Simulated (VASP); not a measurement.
Wanted: the native input for a VASP 6.6.1 run.

```yaml
Task: relaxation of cell and atoms
Functional: LDA
Potentials_or_basis: VASP PAW LDA potentials, release 64 (B, P)
Cutoff: 500 eV
k_mesh: 16 × 16 × 16
Occupations: fermi-dirac, width 0.1 eV
Spin: no spin polarisation
Dipole_correction: no
Further_INCAR_settings: ALGO = Normal; EDIFF = 1e-07; IBRION = 2; EDIFFG = -0.002; NSW = 100; ISIF = 3
```

The structure of BP lies in POSCAR:

```
BP
1.0
    0.0000000000      2.2690000000      2.2690000000
    2.2690000000      0.0000000000      2.2690000000
    2.2690000000      2.2690000000      0.0000000000
B P
1 1
Direct
    0.0000000000      0.0000000000      0.0000000000
    0.7500000000      0.7500000000      0.7500000000
```

One way to write it, as run:

INCAR

```
PREC = Accurate
ENCUT = 500
EDIFF = 1E-7
ISMEAR = -1
SIGMA = 0.1
LREAL = False
LASPH = True
NELM = 120
ALGO = Normal
ISIF = 3
LWAVE = False
LCHARG = False
IBRION = 2
NSW = 100
EDIFFG = -0.002
GGA_COMPAT = False
NELMIN = 4
```

KPOINTS

```
Automatic mesh
0
Gamma
  16 16 16
```

Potentials or basis: VASP PAW LDA potentials, release 64 (B, P).

Run with:

```console
$ cat potpaw_LDA.64/B/POTCAR potpaw_LDA.64/P/POTCAR > POTCAR
$ mpirun -np 1 vasp_std > vasp.out
```

It gave:

| Property | Result |
| --- | --- |
| Relaxed volume | 11.31 Å³/atom |
| Relaxed cell | a = 3.175 Å, b = 3.175 Å, c = 3.175 Å, α = 60.00°, β = 60.00°, γ = 60.00° |
| Space group after relaxing (to 0.1 Å) | F-43m (No. 216) |
| Energy gained by relaxing | 6.3 meV/atom |
| Ionic steps | 3 |
| Pressure after relaxing | 0.0 GPa |
| Band gap on the k mesh | 1.15 eV (least direct gap 3.43 eV) |

Run time: 27 s on 1 thread of Intel Xeon 8481C, on a shared host, peak memory 0.14 GiB.
